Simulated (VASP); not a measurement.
# InSe in VASP: single point with PBEsol+D4

Aim: the single point of InSe with PBEsol+D4.

All numbers are computed with VASP 6.6.1; they aren't measurements. Logs are shortened: lines on timing, memory, paths and dates and some standing lists are left out, and cuts for length are marked.

## Step 1: The cell of the first run

The cell holds a slab with vacuum, 4 atoms: a = 3.893 Å, b = 3.893 Å, c = 28.760 Å, α = 90.00°, β = 90.00°, γ = 120.00°.

## Step 2: Single point, PBEsol+D4

File INCAR:

```
SYSTEM = InSe
PREC = Accurate
ENCUT = 400
EDIFF = 1E-6
ISMEAR = 0
SIGMA = 0.04
LREAL = .FALSE.
LASPH = .TRUE.
NELM = 120
ALGO = Normal
ISIF = 2
LWAVE = .FALSE.
LCHARG = .TRUE.
LDIPOL = .TRUE.
IDIPOL = 3
DIPOL = 0.5 0.5 0.361
GGA = PS
IVDW = 13
LELF = .TRUE.
LVHAR = .TRUE.
LVACPOTAV = .TRUE.
NBANDS = 27
GGA_COMPAT = .FALSE.
NELMDL = -8
```

File KPOINTS:

```
Automatic mesh
0
G
  12 12 1
  0 0 0
```

File POSCAR:

```
InSe
1.0
    3.8926126935      0.0000000000      0.0000000000
   -1.9463063468      3.3711014796      0.0000000000
    0.0000000000      0.0000000000     28.7600000000
Se In
2 2
Direct
    0.6666666667      0.3333333333      0.2669850846
    0.6666666667      0.3333333333      0.4555315474
    0.3333333333      0.6666666667      0.3134039893
    0.3333333333      0.6666666667      0.4092073664
```

Potentials or basis: VASP PAW PBE potentials, release 64 (Se, In_d).

Launch:

```sh
$ cat potpaw_PBE.64/Se/POTCAR potpaw_PBE.64/In_d/POTCAR > POTCAR
$ mpirun -np 1 vasp_std > vasp.out
```

OUTCAR:

```text
SYSTEM = InSe
   PREC = Accurate
   ENCUT = 400
   EDIFF = 1E-6
   ISMEAR = 0
   LREAL = .FALSE.
   LASPH = .TRUE.
   NELM = 120
   ISIF = 2
   GGA = PS
   IVDW = 13
   NELMDL = -8

 ion  position               nearest neighbor table
   1  0.667  0.333  0.267-   3 2.61   3 2.61   3 2.61
   2  0.667  0.333  0.456-   4 2.61   4 2.61   4 2.61
   3  0.333  0.667  0.313-   1 2.61   1 2.61   1 2.61   4 2.76
   4  0.333  0.667  0.409-   2 2.61   2 2.61   2 2.61   3 2.76

  LATTYP: Found a hexagonal cell.
 ALAT       =     3.8926126935
 C/A-ratio  =     7.3883538550

  Lattice vectors:

 A1 = (   3.8926126935,   0.0000000000,   0.0000000000)
 A2 = (  -1.9463063468,   3.3711014796,   0.0000000000)
 A3 = (   0.0000000000,   0.0000000000,  28.7600000000)

Analysis of symmetry for initial positions (statically):
=====================================================================
 Subroutine PRICEL returns:
 Original cell was already a primitive cell.

 Routine SETGRP: Setting up the symmetry group for a
 hexagonal supercell.

 Subroutine GETGRP returns: Found  6 space group operations
 (whereof  6 operations were pure point group operations)
 out of a pool of 24 trial point group operations.

The static configuration has the point symmetry C_3v.

Analysis of symmetry for dynamics (positions and initial velocities):
=====================================================================
 Subroutine PRICEL returns:
 Original cell was already a primitive cell.

 Routine SETGRP: Setting up the symmetry group for a
 hexagonal supercell.

 Subroutine GETGRP returns: Found  6 space group operations
 (whereof  6 operations were pure point group operations)
 out of a pool of 24 trial point group operations.

The dynamic configuration has the point symmetry C_3v.

 Subroutine INISYM returns: Found  6 space group operations
 (whereof  6 operations are pure point group operations),
 and found     1 'primitive' translations

----------------------------------------------------------------------------------------

                                     Primitive cell

  volume of cell :     377.4000

  direct lattice vectors                    reciprocal lattice vectors
     3.892612693  0.000000000  0.000000000     0.256896866  0.148319475  0.000000000
    -1.946306347  3.371101480  0.000000000     0.000000000  0.296638949  0.000000000
     0.000000000  0.000000000 28.760000000     0.000000000  0.000000000  0.034770515

  length of vectors
     3.892612693  3.892612693 28.760000000     0.296638949  0.296638949  0.034770515

  position of ions in fractional coordinates (direct lattice)
     0.666666667  0.333333333  0.266985085
     0.666666667  0.333333333  0.455531547
     0.333333333  0.666666667  0.313403989
     0.333333333  0.666666667  0.409207366

  ion indices of the primitive-cell ions
   primitive index   ion index
                 1           1
                 2           2
                 3           3
                 4           4

----------------------------------------------------------------------------------------

 KPOINTS: Automatic mesh

Automatic generation of k-mesh.
 Grid dimensions read from file:
 generate k-points for:   12   12    1

 Generating k-lattice:

  Cartesian coordinates                     Fractional coordinates (reciprocal lattice)
     0.021408072  0.012359956  0.000000000     0.083333333  0.000000000  0.000000000
     0.000000000  0.024719912  0.000000000     0.000000000  0.083333333  0.000000000
     0.000000000  0.000000000  0.034770515     0.000000000  0.000000000  1.000000000

  Length of vectors
     0.024719912  0.024719912  0.034770515

  Shift w.r.t. Gamma in fractional coordinates (k-lattice)
     0.000000000  0.000000000  0.000000000

 Subroutine IBZKPT returns following result:
 ===========================================

 Found     19 irreducible k-points:

 Following reciprocal coordinates:
            Coordinates               Weight
  0.000000  0.000000  0.000000      1.000000
  0.083333  0.000000  0.000000      6.000000
  0.166667  0.000000  0.000000      6.000000
  0.250000  0.000000  0.000000      6.000000
  0.333333  0.000000  0.000000      6.000000
  0.416667  0.000000  0.000000      6.000000
[... 11 lines left out ...]
  0.333333  0.250000  0.000000     12.000000
  0.333333  0.333333  0.000000      2.000000
   k-points           NKPTS =     19   k-points in BZ     NKDIM =     19   number of bands    NBANDS=     27
   number of dos      NEDOS =    301   number of ions     NIONS =      4
   total plane-waves  NPLWV = 150528
   dimension x,y,z NGX =    28 NGY =   28 NGZ =  192
   dimension x,y,z NGXF=    56 NGYF=   56 NGZF=  384
   ions per type =               2   2
   NGX,Y,Z   is equivalent  to a cutoff of  11.96, 11.96, 11.10 a.u.
   NGXF,Y,Z  is equivalent  to a cutoff of  23.92, 23.92, 22.20 a.u.
 SYSTEM =  InSe
   PREC   = accura    normal or accurate (medium, high low for compatibility)
   ISTART =      0    job   : 0-new  1-cont  2-samecut
   ICHARG =      2    charge: 1-file 2-atom 10-const
   ISPIN  =      1    spin polarized calculation?
   LNONCOLLINEAR =      F non collinear calculations
   LSORBIT =      F    spin-orbit coupling
   LASPH  =      T    aspherical Exc in radial PAW
   ENCUT  =  400.0 eV  29.40 Ry    5.42 a.u.   6.35  6.35 46.90*2*pi/ulx,y,z
   NELM   =    120;   NELMIN=  2; NELMDL= -8     # of ELM steps
   EDIFF  = 0.1E-05   stopping-criterion for ELM
   LREAL  =      F    real-space projection
   EDIFFG = 0.1E-04   stopping-criterion for IOM
   NSW    =      0    number of steps for IOM
   IBRION =     -1    ionic relax: 0-MD 1-quasi-New 2-CG
   NFREE  =      0    steps in history (QN), initial steepest desc. (CG)
   ISIF   =      2    stress and relaxation
   ISYM   =      2    0-nonsym 1-usesym 2-fastsym
   POTIM  = 0.5000    time-step for ionic-motion
   TEBEG  =    0.0;   TEEND  =   0.0 temperature during run
   PSTRESS=    0.0 pullay stress
   NELECT =      38.0000    total number of electrons
   NUPDOWN=      -1.0000    fix difference up-down
   EMIN   =  10.00;   EMAX   =-10.00  energy-range for DOS
   EFERMI =   0.00;   METHOD = LEGACY
   ISMEAR =     0;   SIGMA  =   0.04  broadening in eV -4-tet -1-fermi 0-gaus
   EFERMI_NEDOS =   21; number of points for ismear=-14 and -15
   IALGO  =     38    algorithm
   IMIX   =      4    mixing-type and parameters
     AMIX     =   0.40;   BMIX     =  1.00
     AMIX_MAG =   1.60;   BMIX_MAG =  1.00
  volume/ion in A,a.u.               =      94.35       636.71
  Fermi-wavevector in a.u.,A,eV,Ry     =   0.761615  1.439243  7.892157  0.580057
  Thomas-Fermi vector in A             =   1.860894
   LORBIT       =      0    0 simple, 1 ext, 2 COOP (PROOUT), +10 PAW based schemes
   GGA     = PS    functional components
   LHFCALC =     F    Hartree Fock is set to
   AEXX    =    0.0000 exact exchange contribution
   IVDW    =    13    specifies the selected vdW correction
   LEPSILON=     F    determine dielectric tensor
   LRPA    =     F    only Hartree local field effects (RPA)
 non-spin polarized calculation
 Gauss-broadening in eV      SIGMA  =   0.04
  energy-cutoff  :      400.00
  volume of cell :      377.40
 maximum number of plane-waves:      6903
 NGX is ok and might be reduce to    28
   NGX = 13   NGY = 13   NGZ = 93

 number of electron      38.0000006 magnetization

 dipolmoment           0.000000      0.000000     -0.000449 electrons x Angstroem

 Free energy of the ion-electron system (eV)
  ---------------------------------------------------
  ext. energy  EPLUGINS =         0.00000000
  ---------------------------------------------------
  free energy    TOTEN  =       -15.51242766 eV

  energy without entropy =      -15.51242766  energy(sigma->0) =      -15.51242766

 E-fermi :  -3.0727     XC(G=0):  -3.0813

 val. band max:       -3.3155542357   @ k =   0.1667   0.0833   0.0000
 cond. band min:      -1.2306486662   @ k =   0.0000   0.0000   0.0000
 fundamental gap:      2.0849055695
 Fermi energy:        -3.0727370785

 k-point     1 :       0.0000    0.0000    0.0000
  band No.  band energies     occupation
      1     -17.1401      2.00000
      2     -16.9364      2.00000
      3     -16.9364      2.00000
      4     -16.8447      2.00000
      5     -16.8447      2.00000
      6     -16.8312      2.00000
[... 19 lines left out ...]
     26       2.9948      0.00000
     27       3.0714      0.00000

 k-point     2 :       0.0833    0.0000    0.0000
  band No.  band energies     occupation
      1     -17.1399      2.00000
      2     -16.9738      2.00000
      3     -16.9347      2.00000
      4     -16.8870      2.00000
      5     -16.8384      2.00000
      6     -16.8338      2.00000
[... 19 lines left out ...]
     26       3.0800      0.00000
     27       3.0868      0.00000

 k-point     3 :       0.1667    0.0000    0.0000
  band No.  band energies     occupation
      1     -17.1485      2.00000
      2     -17.0458      2.00000
      3     -16.9783      2.00000
      4     -16.9318      2.00000
      5     -16.8408      2.00000
      6     -16.8212      2.00000
[... 19 lines left out ...]
     26       2.9385      0.00000
     27       3.3394      0.00000

 k-point     4 :       0.2500    0.0000    0.0000
  band No.  band energies     occupation
      1     -17.1970      2.00000
      2     -17.0797      2.00000
      3     -17.0712      2.00000
      4     -16.9308      2.00000
      5     -16.8504      2.00000
      6     -16.7977      2.00000
[... 19 lines left out ...]
     26       3.2221      0.00000
     27       3.7670      0.00000
[... 366 lines left out ...]
      4     -16.9550      2.00000
      5     -16.8428      2.00000
      6     -16.7761      2.00000
[... 19 lines left out ...]
     26       4.5839      0.00000
     27       4.6099      0.00000

 k-point    18 :       0.3333    0.2500    0.0000
  band No.  band energies     occupation
      1     -17.3160      2.00000
      2     -17.2101      2.00000
      3     -17.0709      2.00000
      4     -16.9618      2.00000
      5     -16.8374      2.00000
      6     -16.7770      2.00000
[... 19 lines left out ...]
     26       4.8003      0.00000
     27       4.8725      0.00000

 k-point    19 :       0.3333    0.3333    0.0000
  band No.  band energies     occupation
      1     -17.3187      2.00000
      2     -17.2145      2.00000
      3     -17.0697      2.00000
      4     -16.9667      2.00000
      5     -16.8288      2.00000
      6     -16.7847      2.00000
[... 19 lines left out ...]
     26       4.9387      0.00000
     27       5.0861      0.00000

------------------------ aborting loop because EDIFF is reached ----------------------------------------

 vacuum level on the upper side and lower side of the slab       (xc-potential included)        -0.137        -0.134

  DFT-D4 for vdW energy calculation

  Edisp (eV):   -0.56146

  FORCE on cell =-STRESS in cart. coord.  units (eV):
  Direction    XX          YY          ZZ          XY          YZ          ZX
  --------------------------------------------------------------------------------------
  -------------------------------------------------------------------------------------
  Total       1.24051     1.24051     0.04050    -0.00000     0.00000     0.00000
  in kB       5.26633     5.26633     0.17195    -0.00000     0.00000     0.00000
  external pressure =        3.57 kB  Pullay stress =        0.00 kB

 VOLUME and BASIS-vectors are now :
 -----------------------------------------------------------------------------
  energy-cutoff  :      400.00
  volume of cell :      377.40
      direct lattice vectors                 reciprocal lattice vectors
     3.892612693  0.000000000  0.000000000     0.256896866  0.148319475  0.000000000
    -1.946306347  3.371101480  0.000000000     0.000000000  0.296638949  0.000000000
     0.000000000  0.000000000 28.760000000     0.000000000  0.000000000  0.034770515

 POSITION                                       TOTAL-FORCE (eV/Angst)
 -----------------------------------------------------------------------------------
      1.94631      1.12370      7.67849        -0.000000      0.000000     -0.019420
      1.94631      1.12370     13.10109        -0.000000     -0.000000      0.041552
     -0.00000      2.24740      9.01350         0.000000      0.000000      0.017432
     -0.00000      2.24740     11.76880        -0.000000     -0.000000     -0.039564
 -----------------------------------------------------------------------------------
    total drift:                                0.000000     -0.000000     -0.002503

  FREE ENERGIE OF THE ION-ELECTRON SYSTEM (eV)
  ---------------------------------------------------
  free  energy   TOTEN  =       -16.0738835473 eV

  energy  without entropy=      -16.0738835473  energy(sigma->0) =      -16.07388355

 vacuum level on the upper side and lower side of the slab         2.826         2.832
```

Run time: 6.7 min. Hardware: 1 thread of Intel Xeon 8481C, shared host; peak memory 0.42 GiB.

Results:

- Free energy: -16.0739 eV
- Largest force: 0.042 eV/Å
- Band gap on the k mesh: 2.08 eV (least direct gap 2.09 eV)
- Dispersion energy per atom: -0.140 eV
- Ionisation potential of the upper face: 6.14 eV

Forces on the atoms (eV/Å):
```
Se   0.000  0.000 -0.019
Se   0.000  0.000  0.042
In   0.000  0.000  0.017
In   0.000  0.000 -0.040
```

Levels at points of the mesh, in eV from the valence-band top:
| k point | band 15 | band 16 | band 17 | band 18 | band 19 | band 20 | band 21 | band 22 | band 23 | band 24 |
| --- | --- | --- | --- | --- | --- | --- | --- | --- | --- | --- |
| (0.00, 0.00, 0.00) | -0.11 | -0.08 | -0.08 | -0.01 | -0.01 | 2.08 | 3.32 | 5.59 | 5.59 | 5.79 |
| (0.50, 0.00, 0.00) | -2.54 | -1.54 | -1.26 | -1.07 | -0.93 | 2.44 | 2.60 | 4.28 | 4.68 | 5.60 |

Caveat: the PAW data sets were made with another functional, which shifts forces and pressure a little; spin-orbit coupling is left out, which moves the levels of the heavy elements.
